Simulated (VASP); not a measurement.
# Cd3SnO (P4mm) in VASP: notebook

Cd3SnO is run at these levels: PBE; tasks: relaxation of cell and atoms, single point.

All numbers are computed with VASP 6.6.1; they aren't measurements. Logs are shortened: lines on timing, memory, paths and dates and some standing lists are left out, and cuts for length are marked.

### Step 1. The cell of the first run

It takes space group P4mm (No. 99, tetragonal). The conventional cell has a = 3.144 Å, b = 3.144 Å, c = 10.594 Å, α = 90.00°, β = 90.00°, γ = 90.00°. Within 4.1 Å of Cd (site symmetry 4mm) lie 12 Cd at 3.14 to 3.23 Å and 1 O at 3.29 Å. Cd (site symmetry 4mm) has 8 Cd at 3.14 to 3.19 Å and 4 Sn at 3.63 Å within 4.1 Å. Cd (site symmetry 4mm) has 4 O at 2.42 Å and 8 Cd at 3.14 to 3.23 Å within 3.3 Å. Within 2.8 Å of Sn (site symmetry 4mm) lie 1 O at 2.15 Å. O (site symmetry 4mm) has 1 Sn at 2.15 Å and 4 Cd at 2.42 Å within 2.8 Å.

The cell was generated, and may not be a known phase.

### Step 2. Relaxation of cell and atoms, PBE

Input file INCAR:

```
PREC = Accurate
ENCUT = 600
EDIFF = 1E-7
ISMEAR = 0
SIGMA = 0.1
LREAL = F
LASPH = T
NELM = 60
ALGO = Normal
ISIF = 3
LWAVE = F
LCHARG = F
GGA = PE
IBRION = 2
NSW = 100
EDIFFG = -0.01
```

Input file KPOINTS:

```
Automatic mesh
0
Gamma
  10 10 4
```

Input file POSCAR:

```
Cd3SnO
1.0
    3.1439498053      0.0000000000      0.0000000000
    0.0000000000      3.1439498053      0.0000000000
    0.0000000000      0.0000000000     10.5936348259
Cd Sn O
3 1 1
Direct
    0.0000000000      0.0000000000      0.1964473312
    0.5000000000      0.5000000000      0.9807957525
    0.5000000000      0.5000000000      0.4173374967
    0.0000000000      0.0000000000      0.7100014682
    0.0000000000      0.0000000000      0.5070760513
```

Potentials or basis: VASP PAW PBE potentials, release 64 (Cd, Sn_d, O).

Command:

```console
$ cat potpaw_PBE.64/Cd/POTCAR potpaw_PBE.64/Sn_d/POTCAR potpaw_PBE.64/O/POTCAR > POTCAR
$ mpirun -np 1 vasp_std > vasp.out
```

OUTCAR:

```text
PREC = Accurate
   ENCUT = 600
   EDIFF = 1E-7
   ISMEAR = 0
   LREAL = F
   LASPH = T
   NELM = 60
   ISIF = 3
   GGA = PE
   IBRION = 2
   NSW = 100
   EDIFFG = -0.01

 ion  position               nearest neighbor table
   1  0.000  0.000  0.196-   2 3.19   2 3.19   2 3.19   2 3.19   3 3.23   3 3.23   3 3.23   3 3.23

   2  0.500  0.500  0.981-   1 3.19   1 3.19   1 3.19   1 3.19   4 3.63   4 3.63   4 3.63   4 3.63

   3  0.500  0.500  0.417-   5 2.42   5 2.42   5 2.42   5 2.42   1 3.23   1 3.23   1 3.23   1 3.23

   4  0.000  0.000  0.710-   5 2.15   2 3.63   2 3.63   2 3.63   2 3.63
   5  0.000  0.000  0.507-   4 2.15   3 2.42   3 2.42   3 2.42   3 2.42

  LATTYP: Found a simple tetragonal cell.
 ALAT       =     3.1439498053
 C/A-ratio  =     3.3695305211

  Lattice vectors:

 A1 = (   3.1439498053,   0.0000000000,   0.0000000000)
 A2 = (   0.0000000000,   3.1439498053,   0.0000000000)
 A3 = (   0.0000000000,   0.0000000000,  10.5936348259)

Analysis of symmetry for initial positions (statically):
=====================================================================
 Subroutine PRICEL returns:
 Original cell was already a primitive cell.

 Routine SETGRP: Setting up the symmetry group for a
 simple tetragonal supercell.

 Subroutine GETGRP returns: Found  8 space group operations
 (whereof  8 operations were pure point group operations)
 out of a pool of 16 trial point group operations.

The static configuration has the point symmetry C_4v.

Analysis of symmetry for dynamics (positions and initial velocities):
=====================================================================
 Subroutine PRICEL returns:
 Original cell was already a primitive cell.

 Routine SETGRP: Setting up the symmetry group for a
 simple tetragonal supercell.

 Subroutine GETGRP returns: Found  8 space group operations
 (whereof  8 operations were pure point group operations)
 out of a pool of 16 trial point group operations.

The dynamic configuration has the point symmetry C_4v.

 Subroutine INISYM returns: Found  8 space group operations
 (whereof  8 operations are pure point group operations),
 and found     1 'primitive' translations

----------------------------------------------------------------------------------------

[... 117 lines left out ...]
     AMIX     =   0.40;   BMIX     =  1.00
     AMIX_MAG =   1.60;   BMIX_MAG =  1.00
  volume/ion in A,a.u.               =      20.94       141.33
  Fermi-wavevector in a.u.,A,eV,Ry     =   1.328838  2.511140 24.025317  1.765811
  Thomas-Fermi vector in A             =   2.458046
   LORBIT       =      0    0 simple, 1 ext, 2 COOP (PROOUT), +10 PAW based schemes
   GGA     = PE    functional components
   LHFCALC =     F    Hartree Fock is set to
   AEXX    =    0.0000 exact exchange contribution
   IVDW    =     0    specifies the selected vdW correction
   LEPSILON=     F    determine dielectric tensor
   LRPA    =     F    only Hartree local field effects (RPA)
 conjugate gradient relaxation of ions
 non-spin polarized calculation
 Gauss-broadening in eV      SIGMA  =   0.10
  energy-cutoff  :      600.00
  volume of cell :      104.71
 maximum number of plane-waves:      3520
 NGX is ok and might be reduce to    28

--------------------------------------- Ionic step        1  -------------------------------------------

 number of electron      56.0000002 magnetization

 Free energy of the ion-electron system (eV)
  ---------------------------------------------------
  ext. energy  EPLUGINS =         0.00000000
  ---------------------------------------------------
  free energy    TOTEN  =       -12.63112686 eV

  energy without entropy =      -12.61929116  energy(sigma->0) =      -12.62520901

------------------------ aborting loop because EDIFF is reached ----------------------------------------

  FORCE on cell =-STRESS in cart. coord.  units (eV):
  Direction    XX          YY          ZZ          XY          YZ          ZX
  --------------------------------------------------------------------------------------
  -------------------------------------------------------------------------------------
  Total        0.2349015      0.2349015      0.1124928      0.0000000      0.0000000      0.0000000
  in kB        3.5941836      3.5941836      1.7212303      0.0000000      0.0000000      0.0000000
  external PRESSURE =       2.9698658 kB  Pullay stress =       0.0000000 kB
[... 98 lines left out ...]
  FREE ENERGIE OF THE ION-ELECTRON SYSTEM (eV)
  ---------------------------------------------------
  free  energy   TOTEN  =       -12.6318542188 eV

  energy  without entropy=      -12.6199355220  energy(sigma->0) =      -12.62589487

[... ionic steps 4 to 10 ...]

--------------------------------------- Ionic step       11  -------------------------------------------

 number of electron      56.0000002 magnetization

------------------------ aborting loop because EDIFF is reached ----------------------------------------
[... 73 lines left out ...]
--------------------------------------- Ionic step       13  -------------------------------------------

 number of electron      56.0000001 magnetization

 Free energy of the ion-electron system (eV)
  ---------------------------------------------------
  ext. energy  EPLUGINS =         0.00000000
  ---------------------------------------------------
  free energy    TOTEN  =       -12.63402574 eV

  energy without entropy =      -12.61927057  energy(sigma->0) =      -12.62664816

 E-fermi :   3.8199     XC(G=0): -10.5776

 val. band max:        3.7988886524   @ k =   0.4000   0.2000   0.5000
 cond. band min:       3.8453124269   @ k =   0.5000   0.1000   0.2500
 fundamental gap:      0.0464237745
 Fermi energy:         3.8198554145

 k-point     1 :       0.0000    0.0000    0.0000
  band No.  band energies     occupation
      1     -17.7411      2.00000
      2     -17.7155      2.00000
      3     -17.4682      2.00000
      4     -17.4682      2.00000
      5     -17.4534      2.00000
      6     -14.5107      2.00000
[... 853 lines left out ...]
     32       9.0345      0.00000
     33       9.9224      0.00000

 [... further k-points ...]

------------------------ aborting loop because EDIFF is reached ----------------------------------------

  FORCE on cell =-STRESS in cart. coord.  units (eV):
  Direction    XX          YY          ZZ          XY          YZ          ZX
  --------------------------------------------------------------------------------------
  -------------------------------------------------------------------------------------
  Total       -0.0042821     -0.0042821      0.0235679      0.0000000     -0.0000000     -0.0000000
  in kB       -0.0655537     -0.0655537      0.3607922      0.0000000     -0.0000000     -0.0000000
  external PRESSURE =       0.0765616 kB  Pullay stress =       0.0000000 kB
[... 20 lines left out ...]
  FREE ENERGIE OF THE ION-ELECTRON SYSTEM (eV)
  ---------------------------------------------------
  free  energy   TOTEN  =       -12.6340257445 eV

  energy  without entropy=      -12.6192705735  energy(sigma->0) =      -12.62664816

 reached required accuracy - stopping structural energy minimisation
```

OSZICAR:

```text
N       E                     dE             d eps       ncg     rms          rms(c)
DAV:   1     0.612973686779E+03    0.61297E+03   -0.31357E+04  4331   0.233E+03
[... 120 lines left out ...]
DAV:   1    -0.126351275723E+02   -0.11522E-02   -0.13558E-01  4211   0.263E+00    0.248E-01
DAV:   2    -0.126341859736E+02    0.94160E-03   -0.45676E-03  4740   0.613E-01    0.838E-02
DAV:   3    -0.126340695388E+02    0.11643E-03   -0.36743E-04  4990   0.189E-01    0.625E-02
DAV:   4    -0.126340395422E+02    0.29997E-04   -0.65382E-05  5221   0.727E-02    0.337E-02
DAV:   5    -0.126340265461E+02    0.12996E-04   -0.17406E-05  5069   0.435E-02    0.510E-03
DAV:   6    -0.126340260159E+02    0.53024E-06   -0.26281E-06  4588   0.126E-02    0.276E-03
DAV:   7    -0.126340257325E+02    0.28334E-06   -0.25521E-07  3006   0.423E-03    0.109E-03
DAV:   8    -0.126340257445E+02   -0.12004E-07   -0.53935E-08  2128   0.202E-03
  13 F= -.12634026E+02 E0= -.12626648E+02  d E =-.870989E-04
```

Wall time 44 min (1 thread of Intel Xeon 6975P-C, shared host); peak memory 0.44 GiB.

What came out:

```
Free energy                           : -12.6340 eV
Relaxed volume                        : 20.93 Å³/atom
Relaxed cell                          : a = 3.164 Å, b = 3.164 Å, c = 10.452 Å, α = 90.00°, β = 90.00°, γ = 90.00°
Space group after relaxing (to 0.1 Å) : P4mm (No. 99)
Energy gained by relaxing             : 0.6 meV/atom
Ionic steps                           : 13
Pressure after relaxing               : 0.0 GPa
Largest force after relaxing          : 0.009 eV/Å
Band gap on the k mesh                : zero (bands 28 and 29 overlap by 1.69 eV)
```

Forces on the atoms (eV/Å):
```
Cd   0.000  0.000 -0.009
Cd   0.000  0.000  0.008
Cd   0.000  0.000 -0.002
Sn   0.000  0.000  0.009
O    0.000  0.000 -0.006
```

Step by step:
```tsv
step	energy change (eV)	largest force (eV/Å)	pressure (GPa)	volume (Å³)
1	0.0000	0.0604	0.30	104.71
2	-0.0007	0.0371	-0.06	105.30
3	-0.0007	0.0376	-0.07	105.30
4	-0.0010	0.0337	-0.06	105.29
5	-0.0013	0.0703	-0.05	105.28
6	-0.0015	0.0623	-0.04	105.22
7	-0.0020	0.0390	-0.02	105.04
8	-0.0023	0.0417	0.04	104.69
9	-0.0025	0.0352	0.01	104.73
10	-0.0028	0.0204	-0.07	104.82
11	-0.0028	0.0154	-0.10	104.85
12	-0.0028	0.0254	0.09	104.52
13	-0.0029	0.0094	0.01	104.66
```

Final structure:
```
CELL_PARAMETERS angstrom
3.16442 0.00000 0.00000
0.00000 3.16442 0.00000
0.00000 0.00000 10.45168
ATOMIC_POSITIONS crystal
Cd 0.00000 0.00000 0.19413
Cd 0.50000 0.50000 0.97646
Cd 0.50000 0.50000 0.41849
Sn 0.00000 0.00000 0.71444
O 0.00000 0.00000 0.50813
```

Caveat: spin-orbit coupling is left out, which moves the levels of the heavy elements.

### Step 3. Single point, PBE

This run uses another cell than the first one, of 21.37 Å³/atom.

Input file INCAR:

```
  PREC = Accurate
  ENCUT = 600
  EDIFF = 1E-6
  ISMEAR = 0
  SIGMA = 0.15
  LREAL = F
  LASPH = T
  NELM = 120
  ALGO = Normal
  ISIF = 2
  LWAVE = F
  LCHARG = T
  GGA = PE
  LELF = T
  LVHAR = T
  NBANDS = 36
  GGA_COMPAT = F
```

Input file KPOINTS:

```
Automatic mesh
0
Gamma
  3 3 2
```

Input file POSCAR:

```
Cd3SnO
1.0
    3.7516218136      0.0000000000      0.0000000000
    0.0000000000      3.7516218136      0.0000000000
    0.0000000000      0.0000000000      7.5912667357
Cd Sn O
3 1 1
Direct
    0.0000000000      0.0000000000      0.1774261230
    0.5000000000      0.5000000000     -0.0369983872
    0.5000000000      0.5000000000      0.4355542623
    0.0000000000      0.0000000000      0.7592273766
    0.0000000000      0.0000000000      0.4764487253
```

Potentials or basis: VASP PAW PBE potentials, release 64 (Cd, Sn_d, O).

Command:

```console
$ cat potpaw_PBE.64/Cd/POTCAR potpaw_PBE.64/Sn_d/POTCAR potpaw_PBE.64/O/POTCAR > POTCAR
$ mpirun -np 1 vasp_std > vasp.out
```

Run time: 34 s. Hardware: 1 thread of Intel Xeon 8481C, shared host; peak memory 0.24 GiB.

It converged, with:

```yaml
Free_energy: -12.2595 eV
Pressure: 0.0 GPa
Largest_force: 0.065 eV/Å
Band_gap_on_the_k_mesh: zero (bands 28 and 29 overlap by 1.84 eV)
```

Forces on the atoms (eV/Å):
```
Cd   0.000  0.000 -0.065
Cd   0.000  0.000  0.009
Cd   0.000  0.000  0.005
Sn   0.000  0.000  0.013
O    0.000  0.000  0.038
```

Stress tensor (GPa, compression positive):
```
-0.02  0.00  0.00
 0.00 -0.02  0.00
 0.00  0.00  0.11
```

Levels at points of the mesh, in eV from the Fermi level:
```tsv
k point	band 23	band 24	band 25	band 26	band 27	band 28	band 29	band 30	band 31	band 32
(0.00, 0.00, 0.00)	-7.14	-3.39	-3.39	-3.10	-2.54	1.81	1.81	1.91	3.66	4.67
(0.00, 0.00, 0.50)	-5.84	-5.20	-3.36	-3.36	-1.21	1.10	1.70	1.70	3.49	5.16
```

Caveat: the k points lie up to 0.56 Å⁻¹ apart, too coarse for converged energies and pressures of a metal; spin-orbit coupling is left out, which moves the levels of the heavy elements.

The gap in the log of VASP goes by the Fermi energy; the results here count the filled bands.